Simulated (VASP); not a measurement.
Si16C16F (a cell with a defect): single point with PBE

Si16C16F (a cell with a defect):

```
Si C F
1.0
    -4.37971    4.37971   -4.37971
     4.37971    4.37971    4.37971
     4.37971   -4.37971   -4.37971
Si C F
16 16 1
Direct
  0.00019 0.99799 0.74763
  0.00019 0.24787 0.49775
  0.00019 0.50040 0.25159
  0.00019 0.75182 0.00015
  0.25008 0.00281 0.50257
  0.25271 0.25051 0.25268
  0.25161 0.50040 0.00016
  0.25272 0.75293 0.75027
  0.50260 0.00281 0.25004
  0.49778 0.24788 0.00016
  0.49777 0.50040 0.74763
  0.50260 0.75028 0.50257
  0.74766 0.99799 0.00016
  0.74877 0.24898 0.74874
  0.74766 0.50040 0.49774
  0.75031 0.75292 0.25268
  0.00019 0.00311 0.00016
  0.00019 0.23919 0.73894
  0.00019 0.50040 0.50288
  0.00020 0.76161 0.26137
  0.25019 0.00040 0.75016
  0.25019 0.25039 0.50015
  0.26141 0.50040 0.26138
  0.26140 0.76162 0.00016
  0.49748 0.99768 0.49744
  0.50019 0.25040 0.25016
  0.50291 0.50040 0.00016
  0.50019 0.75040 0.75016
  0.75019 0.00040 0.25016
  0.73897 0.23918 0.00015
  0.73896 0.50040 0.73893
  0.75019 0.75040 0.50016
  0.00019 0.50040 0.00015
```

* Program: VASP 6.6.1
* Task: single point
* Functional: PBE
* Potentials or basis: VASP PAW PBE potentials, release 64 (Si, C, F)
* Cutoff: 520 eV
* k mesh: 1 × 1 × 1
* Occupations: fermi-dirac, width 0.01 eV
* Spin: no spin polarisation

* Largest force: 0.046 eV/Å

Forces in eV/Å, atoms in the order of the input:
```
Si   0.007 -0.001  0.000
Si   0.007  0.000  0.000
Si   0.024 -0.026 -0.025
Si   0.025  0.024  0.025
Si  -0.007 -0.001  0.000
Si  -0.001 -0.001  0.006
Si  -0.026  0.025 -0.025
Si   0.000 -0.007  0.000
Si   0.000 -0.007  0.001
Si   0.000  0.007  0.000
Si  -0.001 -0.001 -0.007
Si   0.000  0.000  0.006
Si   0.000  0.007  0.000
Si  -0.027 -0.027  0.027
Si   0.000  0.000 -0.007
Si  -0.007  0.000 -0.001
C   -0.009 -0.008 -0.007
C    0.008 -0.003  0.001
C   -0.008  0.004  0.006
C   -0.003 -0.004  0.000
C    0.003  0.003  0.001
C    0.003  0.004  0.000
C   -0.001  0.000  0.007
C   -0.004 -0.004 -0.001
C    0.004  0.003 -0.007
C    0.003  0.003  0.000
C    0.003 -0.008  0.006
C    0.003  0.004  0.001
C    0.003  0.003  0.001
C   -0.002  0.008  0.000
C   -0.002 -0.002 -0.007
C    0.003  0.003  0.000
F    0.002  0.001  0.000
```

Levels at points of the mesh, in eV from the Fermi level:
```tsv
k point	band 64	band 65	band 66	band 67	band 68	band 69	band 70	band 71	band 72	band 73
(0.00, 0.00, 0.00)	-1.12	-1.12	-0.25	-0.25	-0.25	0.92	0.92	2.02	3.67	3.67
```

It took 87 s on 1 thread of Intel(R) Xeon(R) Processor (Emerald Rapids) (shared host), peak memory 0.4 GiB.

Caveat: the k points lie up to 1.01 Å⁻¹ apart, too coarse for converged energies, forces and pressures; the cell carries a net charge on a neutralising background, which shifts energy and pressure; the cell is charged against a uniform background, so pressure and absolute levels hang on convention.
